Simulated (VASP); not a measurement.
WSe2:

```
CELL_PARAMETERS angstrom
3.31993 0.00000 0.00000
-1.65997 2.87515 0.00000
0.00000 0.00000 13.73719
ATOMIC_POSITIONS crystal
W 0.66667 0.33333 0.75000
W 0.33333 0.66667 0.25000
Se 0.33333 0.66667 0.87100
Se 0.66667 0.33333 0.37100
Se 0.33333 0.66667 0.62900
Se 0.66667 0.33333 0.12900
```

```yaml
Program: VASP 6.6.1
Task: relaxation of cell and atoms
Functional: PBE
Dispersion: D3(BJ)
Potentials_or_basis: VASP PAW PBE potentials, release 64 (W_sv, Se)
Cutoff: 500 eV
k_mesh: 12 × 12 × 2
Occupations: gaussian, width 0.02 eV
Spin: no spin polarisation
```

At the start: pressure -1.3 GPa; volume 21.85 Å³/atom.

Problem. Where does the relaxation end?

Solution. Over 15 steps the energy falls by 21.5 meV/atom and the volume is 19.86 Å³/atom (-9.1 %); space group P6_3/mmc (No. 194, to 0.1 Å) before and after.

Step by step:
| step | energy change (eV) | largest force (eV/Å) | pressure (GPa) | volume (Å³) |
| --- | --- | --- | --- | --- |
| 1 | 0.0000 | 0.2972 | -1.34 | 131.13 |
| 2 | -0.0301 | 0.3428 | 0.73 | 127.69 |
| 3 | -0.0301 | 0.3432 | 0.75 | 127.66 |
| 4 | -0.0374 | 0.1225 | -1.35 | 127.64 |
| 5 | -0.0405 | 0.0388 | -0.62 | 127.65 |
| 6 | -0.0617 | 0.0425 | -0.56 | 126.28 |
| 7 | -0.1126 | 0.0629 | -0.11 | 122.16 |
| 8 | -0.0645 | 0.0525 | 2.46 | 113.90 |
| 9 | -0.1237 | 0.1705 | 0.78 | 120.00 |
| 10 | -0.1252 | 0.1656 | 1.11 | 118.53 |
| 11 | -0.1193 | 0.2323 | -1.17 | 118.63 |
| 12 | -0.1277 | 0.0240 | 0.29 | 118.57 |
| 13 | -0.1277 | 0.0210 | 0.27 | 118.57 |
| 14 | -0.1285 | 0.0025 | 0.11 | 118.90 |
| 15 | -0.1287 | 0.0128 | -0.03 | 119.18 |

Final structure:
```cif
data_structure
_symmetry_space_group_name_H-M 'P 1'
_symmetry_Int_Tables_number 1
_cell_length_a 3.2805
_cell_length_b 3.2805
_cell_length_c 12.7875
_cell_angle_alpha 90.000
_cell_angle_beta 90.000
_cell_angle_gamma 120.000
_cell_volume 119.18
loop_
_atom_site_label
_atom_site_type_symbol
_atom_site_fract_x
_atom_site_fract_y
_atom_site_fract_z
_atom_site_occupancy
W1 W 0.66667 0.33333 0.75000 1
W2 W 0.33333 0.66667 0.25000 1
Se1 Se 0.33333 0.66667 0.88193 1
Se2 Se 0.66667 0.33333 0.38193 1
Se3 Se 0.33333 0.66667 0.61807 1
Se4 Se 0.66667 0.33333 0.11807 1
```

Time and hardware: the PBE+D3(BJ) cell relaxation behind this (6 atoms in its input) needed 30 min of wall time on one MPI rank of virtual AMD Turin. The command was `mpirun -np 1 vasp_std > vasp.out`. The host was shared with other jobs.
